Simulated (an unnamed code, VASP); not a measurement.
## Two plane-wave programs on Sn3Se2

```xyz
5
Lattice="3.0617 1.7676 4.4124 -3.0617 1.7676 4.4124 0.0000 -3.5353 4.4124" Properties=species:S:1:pos:R:3 pbc="T T T"
Sn    1.1250   -1.5894    9.8684
Sn    0.8139    1.7690    9.8684
Sn   -1.9389   -0.1796    9.8684
Se    0.0000    0.0000    3.6391
Se    0.0000    0.0000    7.2385
```

Alike in both runs: functional PBE; k mesh 3 × 3 × 3; occupations gaussian, width 0.2 eV; no spin polarisation.

The unnamed code relaxed the structure, and its values are those at the end. VASP's run is a single point on that final structure, the one shown.

|  | VASP | unnamed code |
| --- | --- | --- |
| version | VASP 6.6.1 | unnamed code |
| potentials or method | VASP PAW PBE potentials, release 64 (Sn_d, Se) | scalar-relativistic, plane waves, PAW |
| plane-wave cutoff (eV) | 520 | 420 |
| valence electrons in the cell | 54 | 74 |

The unnamed code gave:

```
gap on the k mesh at the Fermi level (eV) : 0.16
least direct gap on the mesh (eV)         : 0.39
pressure (GPa)                            : 0.1
rms of the force components (eV/Å)        : 0.013
```

Task: Estimate VASP's values.

Result: gap on the k mesh at the Fermi level (eV): 0.16; least direct gap on the mesh (eV): 0.39; pressure (GPa): 0.1; rms of the force components (eV/Å): 0.016.

VASP's potentials hold 54 valence electrons a cell and the unnamed code's 74, so a difference there can come from the potentials and not from the codes.

The k mesh is coarse, so the values compare programs but aren't converged.

Cost of the runs:

- unnamed code: 67 s of wall time on 1 thread of an Arm Neoverse V1, started by `dft run input.yaml --threads 1 --pin off --max-ram 2560MiB --backend cpu --events-out ev --progress --plain --runs-dir out`.

Each run was timed once on a host shared with other jobs, which can slow it. The unnamed code's time covers its whole relaxation, of 12 steps. The unnamed code was a development build.
